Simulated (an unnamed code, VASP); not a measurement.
**Sn3Se: VASP beside the unnamed code**

```
CELL_PARAMETERS angstrom
0.00000 3.72795 3.91435
3.72795 0.00000 3.91435
3.72795 3.72795 0.00000
ATOMIC_POSITIONS crystal
Sn 0.25000 0.25000 0.25000
Sn 0.75000 0.75000 0.75000
Sn 0.50000 0.50000 0.50000
Se 0.00000 0.00000 0.00000
```

Change from the starting cell: strain +0.0500 x Voigt [0, 0, 1, 0, 0, 0], atoms carried along.

Alike in both runs: task single point; functional PBE; k mesh 12 × 12 × 12; occupations gaussian, width 0.15 eV; no spin polarisation.

|  | VASP | unnamed code |
| --- | --- | --- |
| version | VASP 6.6.1 | unnamed code |
| potentials or method | VASP PAW PBE potentials, release 64 (Sn_d, Se) | scalar-relativistic, plane waves, PAW |
| plane-wave cutoff (eV) | 520 | 420 |
| valence electrons in the cell | 48 | 58 |

|  | VASP | unnamed code | unnamed code less VASP |
| --- | --- | --- | --- |
| gap on the k mesh at the Fermi level (eV) | none | none | - |
| pressure (GPa) | -2.1 | -2.0 | +0.04 |

A gap of «none» marks a metal or a gap that the smearing closes. VASP's potentials hold 48 valence electrons a cell and the unnamed code's 58, so a difference there can come from the potentials and not from the codes.

Time and hardware:

- unnamed code: 36 s of wall time on 1 thread of an Intel Xeon at 2.7 GHz, started by `dft run input.yaml --threads 1 --pin off --max-ram 2560MiB --backend cpu --events-out ev --progress --plain --runs-dir out`.

Each run was timed once on a host shared with other jobs, which can slow it. A time includes anything else that the run computed. The unnamed code was a development build.
